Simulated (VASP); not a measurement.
# AlN (P6_3mc) in VASP: single point with PBE

Aim: the single point of AlN with PBE.

Program: VASP 6.6.1. These are calculated values, not measurements. Logs are shortened: lines on timing, memory, paths and dates and some standing lists are left out, and cuts for length are marked.

**1. The cell of the first run**

The structure is hexagonal, space group P6_3mc (No. 186). The conventional cell has a = 3.130 Å, b = 3.130 Å, c = 5.017 Å, α = 90.00°, β = 90.00°, γ = 120.00°. Al (site symmetry 3m) has 4 N at 1.90 to 1.91 Å within 2.5 Å. Within 2.5 Å of N (site symmetry 3m) lie 4 Al at 1.90 to 1.91 Å.

**2. Single point, PBE**

INCAR

```
  PREC = Accurate
  ENCUT = 600
  EDIFF = 1E-6
  ISMEAR = 0
  SIGMA = 0.01
  LREAL = F
  LASPH = T
  NELM = 120
  ALGO = Normal
  ISIF = 2
  LWAVE = F
  LCHARG = T
  GGA = PE
  LELF = T
  LVHAR = T
  NBANDS = 46
  GGA_COMPAT = F
```

KPOINTS

```
Automatic mesh
0
Gamma
  2 2 3
```

POSCAR

```
AlN
1.0
    6.2595139158      0.0000000595      0.0000000000
   -3.1297570058      5.4208980345      0.0000000000
    0.0000000000      0.0000000000      5.0174032967
Al N
8 8
Direct
    0.3333333333      0.1666666667      0.4992353700
    0.1666666667      0.3333333333      0.9992353700
    0.3333333333      0.6666666667      0.4992353700
    0.1666666667      0.8333333333      0.9992353700
    0.8333333333      0.1666666667      0.4992353700
    0.6666666667      0.3333333333      0.9992353700
    0.8333333333      0.6666666667      0.4992353700
    0.6666666667      0.8333333333      0.9992353700
    0.3333333333      0.1666666667      0.8807646300
    0.1666666667      0.3333333333      0.3807646300
    0.3333333333      0.6666666667      0.8807646300
    0.1666666667      0.8333333333      0.3807646300
    0.8333333333      0.1666666667      0.8807646300
    0.6666666667      0.3333333333      0.3807646300
    0.8333333333      0.6666666667      0.8807646300
    0.6666666667      0.8333333333      0.3807646300
```

Potentials or basis: VASP PAW PBE potentials, release 64 (Al, N).

Started as:

```bash
$ cat potpaw_PBE.64/Al/POTCAR potpaw_PBE.64/N/POTCAR > POTCAR
$ mpirun -np 1 vasp_std > vasp.out
```

OUTCAR:

```text
PREC = Accurate
   ENCUT = 600
   EDIFF = 1E-6
   ISMEAR = 0
   LREAL = F
   LASPH = T
   NELM = 120
   ISIF = 2
   GGA = PE

 ion  position               nearest neighbor table
   1  0.333  0.167  0.499-  10 1.90  12 1.90  14 1.90   9 1.91   2 3.09   2 3.09   4 3.09   4 3.09
                             6 3.09   6 3.09   3 3.13   3 3.13   7 3.13   7 3.13   5 3.13   5 3.13
   2  0.167  0.333  0.999-   9 1.90  11 1.90  13 1.90  10 1.91   1 3.09   1 3.09   3 3.09   3 3.09
                             5 3.09   5 3.09   4 3.13   4 3.13   8 3.13   8 3.13   6 3.13   6 3.13
   3  0.333  0.667  0.499-  12 1.90  10 1.90  16 1.90  11 1.91   4 3.09   4 3.09   2 3.09   2 3.09
                             8 3.09   8 3.09   1 3.13   1 3.13   5 3.13   5 3.13   7 3.13   7 3.13
   4  0.167  0.833  0.999-  11 1.90   9 1.90  15 1.90  12 1.91   3 3.09   3 3.09   1 3.09   1 3.09
                             7 3.09   7 3.09   2 3.13   2 3.13   6 3.13   6 3.13   8 3.13   8 3.13
   5  0.833  0.167  0.499-  14 1.90  16 1.90  10 1.90  13 1.91   6 3.09   6 3.09   8 3.09   8 3.09
                             2 3.09   2 3.09   7 3.13   7 3.13   3 3.13   3 3.13   1 3.13   1 3.13
   6  0.667  0.333  0.999-  13 1.90  15 1.90   9 1.90  14 1.91   5 3.09   5 3.09   7 3.09   7 3.09
                             1 3.09   1 3.09   8 3.13   8 3.13   4 3.13   4 3.13   2 3.13   2 3.13
   7  0.833  0.667  0.499-  16 1.90  14 1.90  12 1.90  15 1.91   8 3.09   8 3.09   6 3.09   6 3.09
                             4 3.09   4 3.09   5 3.13   5 3.13   1 3.13   1 3.13   3 3.13   3 3.13
   8  0.667  0.833  0.999-  15 1.90  13 1.90  11 1.90  16 1.91   7 3.09   7 3.09   5 3.09   5 3.09
                             3 3.09   3 3.09   6 3.13   6 3.13   2 3.13   2 3.13   4 3.13   4 3.13
   9  0.333  0.167  0.881-   2 1.90   4 1.90   6 1.90   1 1.91
  10  0.167  0.333  0.381-   1 1.90   3 1.90   5 1.90   2 1.91
  11  0.333  0.667  0.881-   4 1.90   2 1.90   8 1.90   3 1.91
  12  0.167  0.833  0.381-   3 1.90   1 1.90   7 1.90   4 1.91
  13  0.833  0.167  0.881-   6 1.90   8 1.90   2 1.90   5 1.91
  14  0.667  0.333  0.381-   5 1.90   7 1.90   1 1.90   6 1.91
  15  0.833  0.667  0.881-   8 1.90   6 1.90   4 1.90   7 1.91
  16  0.667  0.833  0.381-   7 1.90   5 1.90   3 1.90   8 1.91

  LATTYP: Found a hexagonal cell.
 ALAT       =     6.2595139158
 C/A-ratio  =     0.8015643649

  Lattice vectors:

 A1 = (   6.2595139158,   0.0000000595,   0.0000000000)
 A2 = (  -3.1297570058,   5.4208980345,   0.0000000000)
 A3 = (   0.0000000000,   0.0000000000,   5.0174032967)

Analysis of symmetry for initial positions (statically):
=====================================================================
 Subroutine PRICEL returns following result:

  LATTYP: Found a hexagonal cell.
 ALAT       =     3.1297569579
 C/A-ratio  =     1.6031287299

  Lattice vectors:

 A1 = (   3.1297569579,   0.0000000297,   0.0000000000)
 A2 = (  -1.5648785029,   2.7104490173,   0.0000000000)
 A3 = (   0.0000000000,   0.0000000000,   5.0174032967)

   4 primitive cells build up your supercell.

 Routine SETGRP: Setting up the symmetry group for a
 hexagonal supercell.

 Subroutine GETGRP returns: Found 12 space group operations
 (whereof  6 operations were pure point group operations)
 out of a pool of 24 trial point group operations.

The static configuration has the point symmetry C_3v.
 The point group associated with its full space group is C_6v.

Analysis of symmetry for dynamics (positions and initial velocities):
=====================================================================
 Subroutine PRICEL returns following result:

  LATTYP: Found a hexagonal cell.
 ALAT       =     3.1297569579
 C/A-ratio  =     1.6031287299

  Lattice vectors:

 A1 = (   3.1297569579,   0.0000000297,   0.0000000000)
 A2 = (  -1.5648785029,   2.7104490173,   0.0000000000)
 A3 = (   0.0000000000,   0.0000000000,   5.0174032967)

   4 primitive cells build up your supercell.

 Routine SETGRP: Setting up the symmetry group for a
 hexagonal supercell.

 Subroutine GETGRP returns: Found 12 space group operations
 (whereof  6 operations were pure point group operations)
 out of a pool of 24 trial point group operations.

The dynamic configuration has the point symmetry C_3v.
 The point group associated with its full space group is C_6v.

 Subroutine INISYM returns: Found 12 space group operations
 (whereof  6 operations are pure point group operations),
 and found     4 'primitive' translations

----------------------------------------------------------------------------------------

                                     Primitive cell

  volume of cell :      42.5629

  direct lattice vectors                    reciprocal lattice vectors
     3.129756958  0.000000030  0.000000000     0.319513626  0.184471282  0.000000000
    -1.564878503  2.710449017  0.000000000    -0.000000004  0.368942558  0.000000000
     0.000000000  0.000000000  5.017403297     0.000000000  0.000000000  0.199306283

  length of vectors
     3.129756958  3.129756956  5.017403297     0.368942558  0.368942558  0.199306283

  position of ions in fractional coordinates (direct lattice)
     0.666666667  0.333333333  0.499235370
     0.333333333  0.666666667  0.999235370
     0.666666667  0.333333333  0.880764630
     0.333333333  0.666666667  0.380764630

  ion indices of the primitive-cell ions
   primitive index   ion index
                 1           1
                 2           2
                 3           9
                 4          10

----------------------------------------------------------------------------------------

 KPOINTS: Automatic mesh

Automatic generation of k-mesh.
 Grid dimensions read from file:
 generate k-points for:    2    2    3

 Generating k-lattice:

  Cartesian coordinates                     Fractional coordinates (reciprocal lattice)
     0.079878407  0.046117820  0.000000000     0.500000000  0.000000000  0.000000000
    -0.000000001  0.092235640  0.000000000     0.000000000  0.500000000  0.000000000
     0.000000000  0.000000000  0.066435428     0.000000000  0.000000000  0.333333333

  Length of vectors
     0.092235640  0.092235640  0.066435428

  Shift w.r.t. Gamma in fractional coordinates (k-lattice)
     0.000000000  0.000000000  0.000000000

 Subroutine IBZKPT returns following result:
 ===========================================

 Found      4 irreducible k-points:

 Following reciprocal coordinates:
            Coordinates               Weight
  0.000000  0.000000  0.000000      1.000000
  0.500000  0.000000  0.000000      3.000000
  0.000000  0.000000  0.333333      2.000000
  0.500000  0.000000  0.333333      6.000000
   k-points           NKPTS =      4   k-points in BZ     NKDIM =      4   number of bands    NBANDS=     46
   number of dos      NEDOS =    301   number of ions     NIONS =     16
   total plane-waves  NPLWV = 100000
   dimension x,y,z NGX =    50 NGY =   50 NGZ =   40
   dimension x,y,z NGXF=   100 NGYF=  100 NGZF=   80
   ions per type =               8   8
   NGX,Y,Z   is equivalent  to a cutoff of  13.28, 13.28, 13.25 a.u.
   NGXF,Y,Z  is equivalent  to a cutoff of  26.56, 26.56, 26.51 a.u.
 SYSTEM =  unknown system
   PREC   = accura    normal or accurate (medium, high low for compatibility)
   ISTART =      0    job   : 0-new  1-cont  2-samecut
   ICHARG =      2    charge: 1-file 2-atom 10-const
   ISPIN  =      1    spin polarized calculation?
   LNONCOLLINEAR =      F non collinear calculations
   LSORBIT =      F    spin-orbit coupling
   LASPH  =      T    aspherical Exc in radial PAW
   ENCUT  =  600.0 eV  44.10 Ry    6.64 a.u.  12.50 12.50 10.02*2*pi/ulx,y,z
   NELM   =    120;   NELMIN=  2; NELMDL= -5     # of ELM steps
   EDIFF  = 0.1E-05   stopping-criterion for ELM
   LREAL  =      F    real-space projection
   EDIFFG = 0.1E-04   stopping-criterion for IOM
   NSW    =      0    number of steps for IOM
   IBRION =     -1    ionic relax: 0-MD 1-quasi-New 2-CG
   NFREE  =      0    steps in history (QN), initial steepest desc. (CG)
   ISIF   =      2    stress and relaxation
   ISYM   =      2    0-nonsym 1-usesym 2-fastsym
   POTIM  = 0.5000    time-step for ionic-motion
   TEBEG  =    0.0;   TEEND  =   0.0 temperature during run
   PSTRESS=    0.0 pullay stress
   NELECT =      64.0000    total number of electrons
   NUPDOWN=      -1.0000    fix difference up-down
   EMIN   =  10.00;   EMAX   =-10.00  energy-range for DOS
   EFERMI =   0.00;   METHOD = LEGACY
   ISMEAR =     0;   SIGMA  =   0.01  broadening in eV -4-tet -1-fermi 0-gaus
   EFERMI_NEDOS =   21; number of points for ismear=-14 and -15
   IALGO  =     38    algorithm
   IMIX   =      4    mixing-type and parameters
     AMIX     =   0.40;   BMIX     =  1.00
     AMIX_MAG =   1.60;   BMIX_MAG =  1.00
  volume/ion in A,a.u.               =      10.64        71.81
  Fermi-wavevector in a.u.,A,eV,Ry     =   1.181511  2.232733 18.993310  1.395969
  Thomas-Fermi vector in A             =   2.317783
   LORBIT       =      0    0 simple, 1 ext, 2 COOP (PROOUT), +10 PAW based schemes
   GGA     = PE    functional components
   LHFCALC =     F    Hartree Fock is set to
   AEXX    =    0.0000 exact exchange contribution
   IVDW    =     0    specifies the selected vdW correction
   LEPSILON=     F    determine dielectric tensor
   LRPA    =     F    only Hartree local field effects (RPA)
 non-spin polarized calculation
 Gauss-broadening in eV      SIGMA  =   0.01
  energy-cutoff  :      600.00
  volume of cell :      170.25
 maximum number of plane-waves:      5702
 NGX is ok and might be reduce to    50

 number of electron      63.9999992 magnetization

 Free energy of the ion-electron system (eV)
  ---------------------------------------------------
  ext. energy  EPLUGINS =         0.00000000
  ---------------------------------------------------
  free energy    TOTEN  =      -119.00171089 eV

  energy without entropy =     -119.00171089  energy(sigma->0) =     -119.00171089

 E-fermi :   6.0369     XC(G=0): -10.8255

 val. band max:        5.9817154122   @ k =   0.0000   0.0000   0.0000
 cond. band min:      10.0241262992   @ k =   0.0000   0.0000   0.0000
 fundamental gap:      4.0424108869
 Fermi energy:         6.0368807311

 k-point     1 :       0.0000    0.0000    0.0000
  band No.  band energies     occupation
      1      -9.0917      2.00000
      2      -7.1746      2.00000
      3      -7.1746      2.00000
      4      -7.1746      2.00000
      5      -7.0051      2.00000
      6      -6.4983      2.00000
[... 36 lines left out ...]
     43      14.0008      0.00000
     44      16.1247      0.00000

 k-point     2 :       0.5000    0.0000    0.0000
  band No.  band energies     occupation
      1      -8.3591      2.00000
      2      -8.3591      2.00000
      3      -7.2657      2.00000
      4      -7.2657      2.00000
      5      -6.6438      2.00000
      6      -6.6438      2.00000
[... 36 lines left out ...]
     43      14.7510      0.00000
     44      14.7510      0.00000

 k-point     3 :       0.0000    0.0000    0.3333
  band No.  band energies     occupation
      1      -8.6868      2.00000
      2      -7.6827      2.00000
      3      -6.9900      2.00000
      4      -6.9900      2.00000
      5      -6.9900      2.00000
      6      -6.6463      2.00000
[... 36 lines left out ...]
     43      14.9051      0.00000
     44      15.6078      0.00000

 k-point     4 :       0.5000    0.0000    0.3333
  band No.  band energies     occupation
      1      -8.0044      2.00000
      2      -8.0044      2.00000
      3      -7.1646      2.00000
      4      -7.1646      2.00000
      5      -7.0520      2.00000
      6      -7.0520      2.00000
[... 36 lines left out ...]
     43      14.7089      0.00000
     44      14.7089      0.00000
 [bands above 44 left out]

------------------------ aborting loop because EDIFF is reached ----------------------------------------

  FORCE on cell =-STRESS in cart. coord.  units (eV):
  Direction    XX          YY          ZZ          XY          YZ          ZX
  --------------------------------------------------------------------------------------
  -------------------------------------------------------------------------------------
  Total       -0.2436377     -0.2436377     -0.5612968     -0.0000000     -0.0000000      0.0000000
  in kB       -2.2927900     -2.2927900     -5.2821687     -0.0000000     -0.0000000      0.0000000
  external PRESSURE =      -3.2892496 kB  Pullay stress =       0.0000000 kB

 VOLUME and BASIS-vectors are now :
 -----------------------------------------------------------------------------
  energy-cutoff  :      600.00
  volume of cell :      170.25
      direct lattice vectors                 reciprocal lattice vectors
     6.259513916  0.000000059  0.000000000     0.159756813  0.092235641  0.000000000
    -3.129757006  5.420898035  0.000000000    -0.000000002  0.184471279  0.000000000
     0.000000000  0.000000000  5.017403297     0.000000000  0.000000000  0.199306283

 POSITION                                       TOTAL-FORCE (eV/Angst)
 -----------------------------------------------------------------------------------
      1.56488      0.90348      2.50487        -0.000000      0.000000     -0.015269
     -0.00000      1.80697      5.01357        -0.000000     -0.000000     -0.015269
     -0.00000      3.61393      2.50487         0.000000     -0.000000     -0.015269
     -1.56488      4.51742      5.01357        -0.000000     -0.000000     -0.015269
      4.69464      0.90348      2.50487        -0.000000     -0.000000     -0.015269
      3.12976      1.80697      5.01357        -0.000000     -0.000000     -0.015269
[... 8 lines left out ...]
      3.12976      3.61393      4.41915        -0.000000      0.000000      0.015269
      1.56488      4.51742      1.91045         0.000000     -0.000000      0.015269
 -----------------------------------------------------------------------------------
    total drift:                                0.000000      0.000000      0.002076

  FREE ENERGIE OF THE ION-ELECTRON SYSTEM (eV)
  ---------------------------------------------------
  free  energy   TOTEN  =      -119.0017108916 eV

  energy  without entropy=     -119.0017108916  energy(sigma->0) =     -119.00171089
```

Run time: 59 s. Hardware: 1 thread of Intel Xeon 8481C, shared host; peak memory 0.3 GiB.

What came out:

| Property | Result |
| --- | --- |
| Free energy | -119.0017 eV |
| Pressure | -0.3 GPa |
| Largest force | 0.015 eV/Å |
| Band gap on the k mesh | 4.04 eV |

Forces on the atoms (eV/Å):
```
Al   0.000  0.000 -0.015
Al   0.000  0.000 -0.015
Al   0.000  0.000 -0.015
Al   0.000  0.000 -0.015
Al   0.000  0.000 -0.015
Al   0.000  0.000 -0.015
Al   0.000  0.000 -0.015
Al   0.000  0.000 -0.015
N    0.000  0.000  0.015
N    0.000  0.000  0.015
N    0.000  0.000  0.015
N    0.000  0.000  0.015
N    0.000  0.000  0.015
N    0.000  0.000  0.015
N    0.000  0.000  0.015
N    0.000  0.000  0.015
```

Caveat: the k points lie up to 0.58 Å⁻¹ apart.
